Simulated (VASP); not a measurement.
# Ti (Im-3m) in VASP: relaxation of cell and atoms with r2SCAN

Aim: the relaxation of cell and atoms of Ti with r2SCAN.

Everything below comes from runs of VASP 6.6.1. Logs are shortened: lines on timing, memory, paths and dates and some standing lists are left out, and cuts for length are marked.

## 1. The cell of the first run

The structure is cubic, space group Im-3m (No. 229). Conventional cell: a = 3.281 Å, b = 3.281 Å, c = 3.281 Å, α = 90.00°, β = 90.00°, γ = 90.00°. Within 3.7 Å of Ti (site symmetry m-3m) lie 14 Ti at 2.84 to 3.28 Å.

This isn't the form of Ti at room conditions, which is hcp.

## 2. Relaxation of cell and atoms, r2SCAN, collinear spin

File POSCAR:

```
Ti
1.0
   -1.6404466475      1.6404466475      1.6404466475
    1.6404466475     -1.6404466475      1.6404466475
    1.6404466475      1.6404466475     -1.6404466475
Ti
1
Direct
    0.0000000000      0.0000000000      0.0000000000
```

File INCAR.step1:

```
SYSTEM = Ti
PREC = Accurate ; ENCUT = 600
ISMEAR = -1 ; SIGMA = 0.05
LREAL = .FALSE. ; LASPH = .TRUE.
NELM = 150 ; ISPIN = 2
MAGMOM = 1 ; LMAXMIX = 4
GGA = PE ; ALGO = Normal
EDIFF = 1E-4 ; LWAVE = .TRUE.
LCHARG = .FALSE.
```

File INCAR.step2:

```
SYSTEM = Ti
PREC = Accurate ; ENCUT = 600
EDIFF = 1E-6 ; ISMEAR = -1
SIGMA = 0.05 ; LREAL = .FALSE.
LASPH = .TRUE. ; NELM = 150
ALGO = Normal ; ISIF = 3
LWAVE = .FALSE. ; LCHARG = .FALSE.
ISPIN = 2 ; MAGMOM = 1
LORBIT = 11 ; LMAXMIX = 4
METAGGA = R2SCAN ; LMIXTAU = .TRUE.
IBRION = 2 ; NSW = 80
EDIFFG = -0.01 ; ISTART = 1
```

File KPOINTS:

```
regular mesh
0
G
  13 13 13
  0 0 0
```

Potentials or basis: VASP PAW PBE potentials, release 64 (Ti_sv).

On the command line:

```sh
cat potpaw_PBE.64/Ti_sv/POTCAR > POTCAR
cp INCAR.step1 INCAR
mpirun -np 1 vasp_std > vasp.out
cp INCAR.step2 INCAR
mpirun -np 1 vasp_std > vasp.out
```

OUTCAR:

```text
SYSTEM = Ti
   PREC = Accurate
   ENCUT = 600
   EDIFF = 1E-6
   ISMEAR = -1
   LREAL = .FALSE.
   LASPH = .TRUE.
   NELM = 150
   ISIF = 3
   ISPIN = 2
   LORBIT = 11
   METAGGA = R2SCAN
   IBRION = 2
   NSW = 80
   EDIFFG = -0.01
   ISTART = 1

 ion  position               nearest neighbor table
   1  0.000  0.000  0.000-

  LATTYP: Found a body centered cubic cell.
 ALAT       =     3.2808932950

  Lattice vectors:

 A1 = (  -1.6404466475,   1.6404466475,   1.6404466475)
 A2 = (   1.6404466475,  -1.6404466475,   1.6404466475)
 A3 = (   1.6404466475,   1.6404466475,  -1.6404466475)

Analysis of symmetry for initial positions (statically):
=====================================================================
 Subroutine PRICEL returns:
 Original cell was already a primitive cell.

 Routine SETGRP: Setting up the symmetry group for a
 body centered cubic supercell.

 Subroutine GETGRP returns: Found 48 space group operations
 (whereof 48 operations were pure point group operations)
 out of a pool of 48 trial point group operations.

The static configuration has the point symmetry O_h .

Analysis of symmetry for dynamics (positions and initial velocities):
=====================================================================
 Subroutine PRICEL returns:
 Original cell was already a primitive cell.

 Routine SETGRP: Setting up the symmetry group for a
 body centered cubic supercell.

 Subroutine GETGRP returns: Found 48 space group operations
 (whereof 48 operations were pure point group operations)
 out of a pool of 48 trial point group operations.

The dynamic configuration has the point symmetry O_h .

Analysis of structural, dynamic, and magnetic symmetry:
=====================================================================
 Subroutine PRICEL returns:
 Original cell was already a primitive cell.

 Routine SETGRP: Setting up the symmetry group for a
 body centered cubic supercell.

 Subroutine GETGRP returns: Found 48 space group operations
 (whereof 48 operations were pure point group operations)
 out of a pool of 48 trial point group operations.

The overall configuration has the point symmetry O_h .

 Subroutine INISYM returns: Found 48 space group operations
 (whereof 48 operations are pure point group operations),
 and found     1 'primitive' translations

----------------------------------------------------------------------------------------

                                     Primitive cell

  volume of cell :      17.6582

  direct lattice vectors                    reciprocal lattice vectors
    -1.640446647  1.640446647  1.640446647     0.000000000  0.304795039  0.304795039
     1.640446647 -1.640446647  1.640446647     0.304795039  0.000000000  0.304795039
     1.640446647  1.640446647 -1.640446647     0.304795039  0.304795039  0.000000000

  length of vectors
     2.841336941  2.841336941  2.841336941     0.431045278  0.431045278  0.431045278

  position of ions in fractional coordinates (direct lattice)
     0.000000000  0.000000000  0.000000000

  ion indices of the primitive-cell ions
   primitive index   ion index
                 1           1

----------------------------------------------------------------------------------------

 KPOINTS: regular mesh

Automatic generation of k-mesh.
 Grid dimensions read from file:
 generate k-points for:   13   13   13

 Generating k-lattice:

  Cartesian coordinates                     Fractional coordinates (reciprocal lattice)
     0.000000000  0.023445772  0.023445772     0.076923077  0.000000000  0.000000000
     0.023445772  0.000000000  0.023445772     0.000000000  0.076923077  0.000000000
     0.023445772  0.023445772  0.000000000     0.000000000  0.000000000  0.076923077

  Length of vectors
     0.033157329  0.033157329  0.033157329

  Shift w.r.t. Gamma in fractional coordinates (k-lattice)
     0.000000000  0.000000000  0.000000000

 Subroutine IBZKPT returns following result:
 ===========================================

 Found     84 irreducible k-points:

 Following reciprocal coordinates:
            Coordinates               Weight
  0.000000  0.000000  0.000000      1.000000
  0.076923  0.000000  0.000000     12.000000
  0.153846  0.000000  0.000000     12.000000
  0.230769  0.000000  0.000000     12.000000
  0.307692  0.000000  0.000000     12.000000
  0.384615  0.000000  0.000000     12.000000
[... 16 lines left out ...]
  0.153846  0.076923  0.076923     24.000000
  0.230769  0.076923  0.076923     24.000000
 [... further k-points ...]
   k-points           NKPTS =     84   k-points in BZ     NKDIM =     84   number of bands    NBANDS=     11
   number of dos      NEDOS =    301   number of ions     NIONS =      1
   total plane-waves  NPLWV =  13824
   dimension x,y,z NGX =    24 NGY =   24 NGZ =   24
   dimension x,y,z NGXF=    48 NGYF=   48 NGZF=   48
   ions per type =               1
   NGX,Y,Z   is equivalent  to a cutoff of  14.04, 14.04, 14.04 a.u.
   NGXF,Y,Z  is equivalent  to a cutoff of  28.08, 28.08, 28.08 a.u.
 SYSTEM =  Ti
   PREC   = accura    normal or accurate (medium, high low for compatibility)
   ISTART =      1    job   : 0-new  1-cont  2-samecut
   ICHARG =      0    charge: 1-file 2-atom 10-const
   ISPIN  =      2    spin polarized calculation?
   LNONCOLLINEAR =      F non collinear calculations
   LSORBIT =      F    spin-orbit coupling
   LASPH  =      T    aspherical Exc in radial PAW
   ENCUT  =  600.0 eV  44.10 Ry    6.64 a.u.   5.67  5.67  5.67*2*pi/ulx,y,z
   NELM   =    150;   NELMIN=  2; NELMDL=  0     # of ELM steps
   EDIFF  = 0.1E-05   stopping-criterion for ELM
   LREAL  =      F    real-space projection
   EDIFFG = -.1E-01   stopping-criterion for IOM
   NSW    =     80    number of steps for IOM
   IBRION =      2    ionic relax: 0-MD 1-quasi-New 2-CG
   NFREE  =      1    steps in history (QN), initial steepest desc. (CG)
   ISIF   =      3    stress and relaxation
   ISYM   =      2    0-nonsym 1-usesym 2-fastsym
   POTIM  = 0.5000    time-step for ionic-motion
   TEBEG  =    0.0;   TEEND  =   0.0 temperature during run
   PSTRESS=    0.0 pullay stress
   NELECT =      12.0000    total number of electrons
   NUPDOWN=      -1.0000    fix difference up-down
   EMIN   =  10.00;   EMAX   =-10.00  energy-range for DOS
   EFERMI =   0.00;   METHOD = LEGACY
   ISMEAR =    -1;   SIGMA  =   0.05  broadening in eV -4-tet -1-fermi 0-gaus
   EFERMI_NEDOS =   21; number of points for ismear=-14 and -15
   IALGO  =     38    algorithm
   IMIX   =      4    mixing-type and parameters
     AMIX     =   0.40;   BMIX     =  1.00
     AMIX_MAG =   1.60;   BMIX_MAG =  1.00
  volume/ion in A,a.u.               =      17.66       119.16
  Fermi-wavevector in a.u.,A,eV,Ry     =   1.439306  2.719894 28.185854  2.071602
  Thomas-Fermi vector in A             =   2.558176
   LORBIT       =     11    0 simple, 1 ext, 2 COOP (PROOUT), +10 PAW based schemes
   METAGGA = R2SCAN    functional components
   LHFCALC =     F    Hartree Fock is set to
   AEXX    =    0.0000 exact exchange contribution
   IVDW    =     0    specifies the selected vdW correction
   LEPSILON=     F    determine dielectric tensor
   LRPA    =     F    only Hartree local field effects (RPA)
 conjugate gradient relaxation of ions
 spin polarized calculation
  energy-cutoff  :      600.00
  volume of cell :       17.66
 maximum number of plane-waves:       606
   NGX = 11   NGY = 11   NGZ = 11

--------------------------------------- Ionic step        1  -------------------------------------------

 number of electron      12.0000001 magnetization      -0.0005093

 number of electron      12.0000001 magnetization       0.0000841

 Free energy of the ion-electron system (eV)
  ---------------------------------------------------
  ext. energy  EPLUGINS =         0.00000000
  ---------------------------------------------------
  free energy    TOTEN  =       -12.81974106 eV

  energy without entropy =      -12.80070880  energy(sigma->0) =      -12.81022493

------------------------ aborting loop because EDIFF is reached ----------------------------------------

  FORCE on cell =-STRESS in cart. coord.  units (eV):
  Direction    XX          YY          ZZ          XY          YZ          ZX
  --------------------------------------------------------------------------------------
  -------------------------------------------------------------------------------------
  Total       -0.2637035     -0.2637035     -0.2637035      0.0000000      0.0000000      0.0000000
  in kB      -23.9265518    -23.9265518    -23.9265518      0.0000000      0.0000000      0.0000000
  external PRESSURE =     -23.9265518 kB  Pullay stress =       0.0000000 kB
[... 57 lines left out ...]
--------------------------------------- Ionic step        3  -------------------------------------------

 number of electron      11.9999997 magnetization       0.0007455

 number of electron      11.9999997 magnetization      -0.0000126

 Free energy of the ion-electron system (eV)
  ---------------------------------------------------
  ext. energy  EPLUGINS =         0.00000000
  ---------------------------------------------------
  free energy    TOTEN  =       -12.82261677 eV

  energy without entropy =      -12.80441498  energy(sigma->0) =      -12.81351588

 E-fermi :   8.1751     XC(G=0): -12.4271

 val. band max:        8.1695557693   @ k =   0.2308   0.0769   0.0769
 cond. band min:       8.1799120836   @ k =  -0.3846  -0.4615   0.0769
 fundamental gap:      0.0103563143
 Fermi energy:         8.1751165220

 spin component 1

 k-point     1 :       0.0000    0.0000    0.0000
  band No.  band energies     occupation
      1     -50.7179      1.00000
      2     -25.5157      1.00000
      3     -25.5157      1.00000
      4     -25.5156      1.00000
      5       1.8271      1.00000
      6       9.3264      0.00000
      7       9.3264      0.00000
      8       9.3264      0.00000
      9      11.1207      0.00000
     10      11.1207      0.00000
     11      26.3039      0.00000
[... 309 lines left out ...]
 k-point    24 :       0.2308    0.0769    0.0769
  band No.  band energies     occupation
      1     -50.6166      1.00000
      2     -26.0175      1.00000
      3     -25.6643      1.00000
      4     -25.5539      1.00000
      5       4.9036      1.00000
      6       8.1085      0.79132
      7       8.1696      0.52778
      8      11.0165      0.00000
      9      11.3102      0.00000
     10      11.9467      0.00000
     11      20.9604      0.00000

 [... further k-points ...]

 spin component 2

 k-point     1 :       0.0000    0.0000    0.0000
  band No.  band energies     occupation
      1     -50.7179      1.00000
      2     -25.5157      1.00000
      3     -25.5157      1.00000
      4     -25.5156      1.00000
      5       1.8271      1.00000
      6       9.3264      0.00000
      7       9.3264      0.00000
      8       9.3264      0.00000
      9      11.1207      0.00000
     10      11.1207      0.00000
     11      26.3039      0.00000
[... 350 lines left out ...]
  FREE ENERGIE OF THE ION-ELECTRON SYSTEM (eV)
  ---------------------------------------------------
  free  energy   TOTEN  =       -12.8226167725 eV

  energy  without entropy=      -12.8044149810  energy(sigma->0) =      -12.81351588

 reached required accuracy - stopping structural energy minimisation

 total charge

# of ion       s       p       d       tot
------------------------------------------
    1        2.241   6.132   1.859  10.232

 magnetization (x)

# of ion       s       p       d       tot
------------------------------------------
    1        0.000  -0.000  -0.000  -0.000
```

It took 5.6 min on 1 thread of Intel Xeon 8481C, shared host; peak memory 0.19 GiB.

What came out:

```
Free energy                                           : -12.8226 eV
Relaxed volume                                        : 17.28 Å³/atom
Relaxed cell                                          : a = 2.821 Å, b = 2.821 Å, c = 2.821 Å, α = 109.47°, β = 109.47°, γ = 109.47°
Space group after relaxing (to 0.1 Å)                 : Im-3m (No. 229)
Energy gained by relaxing                             : 2.9 meV/atom
Ionic steps                                           : 3
Pressure after relaxing                               : 0.0 GPa
Band gap on the k mesh                                : zero (filled and empty bands overlap)
Net moment                                            : 0.00 μB per cell
Valence electrons inside the program's atomic spheres : Ti 10.23
```

The path:
| step | energy change (eV) | largest force (eV/Å) | pressure (GPa) | volume (Å³) |
| --- | --- | --- | --- | --- |
| 1 | 0.0000 | 0.0000 | -2.39 | 17.66 |
| 2 | -0.0013 | 0.0000 | 1.87 | 16.99 |
| 3 | -0.0029 | 0.0000 | -0.02 | 17.28 |

Final structure:
```xyz
1
Lattice="-1.6285 1.6285 1.6285 1.6285 -1.6285 1.6285 1.6285 1.6285 -1.6285" Properties=species:S:1:pos:R:3 pbc="T T T"
Ti    0.0000    0.0000    0.0000
```

Caveat: the PAW data sets were made with another functional, which shifts forces and pressure a little.
